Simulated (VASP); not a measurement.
Write the native input for VASP 6.6.1 that does the following.

| Property | Result |
| --- | --- |
| Task | single point |
| Functional | PBEsol |
| Potentials or basis | VASP PAW PBE potentials, release 64 (Ac, Os, Si) |
| Cutoff | 520 eV |
| k mesh | 6 × 6 × 4 |
| Occupations | gaussian, width 0.05 eV |
| Spin | no spin polarisation |
| Dipole correction | no |
| Further INCAR settings | ALGO = Normal; EDIFF = 1e-06; NBANDS = 18 |

The structure of AcSiOs lies in POSCAR:

```
AcSiOs
1.0
    4.3686575614      0.0000000000      0.0000000000
   -2.1843287808      3.7833684286      0.0000000000
    0.0000000000      0.0000000000      4.7048563463
Ac Os Si
1 1 1
Direct
    0.0000000000      0.0000000000      0.0000000000
    0.6666666667      0.3333333333      0.5000000000
    0.3333333333      0.6666666667      0.5000000000
```

One way to write it, as run:

INCAR

```
SYSTEM = AcSiOs
  PREC = Accurate
  ENCUT = 520
  EDIFF = 1E-6
  ISMEAR = 0
  SIGMA = 0.05
  LREAL = .False.
  LASPH = .True.
  NELM = 100
  ALGO = Normal
  ISIF = 2
  LWAVE = .False.
  LCHARG = .False.
  GGA = PS
  NBANDS = 18
```

KPOINTS

```
Automatic mesh
0
Gamma
  6 6 4
  0 0 0
```

Potentials or basis: VASP PAW PBE potentials, release 64 (Ac, Os, Si).

The run is started by

```bash
$ cat potpaw_PBE.64/Ac/POTCAR potpaw_PBE.64/Os/POTCAR potpaw_PBE.64/Si/POTCAR > POTCAR
$ mpirun -np 1 vasp_std > vasp.out
```

Results of the run:

| Quantity | Value |
| --- | --- |
| Pressure | -12.3 GPa |
| Band gap on the k mesh | zero (an odd number of electrons rules out a gap without spin polarisation) |

Caveat: the stress differs along the axes, from -14 to -9 GPa; the PAW data sets were made with another functional, which shifts forces and pressure a little; spin-orbit coupling is left out, which moves the levels of the heavy elements.

Wall time 30 s on 1 thread of Intel(R) Xeon(R) Platinum 8375C CPU @ 2.90GHz (Ice Lake), with other jobs on the host, peak memory 0.21 GiB.
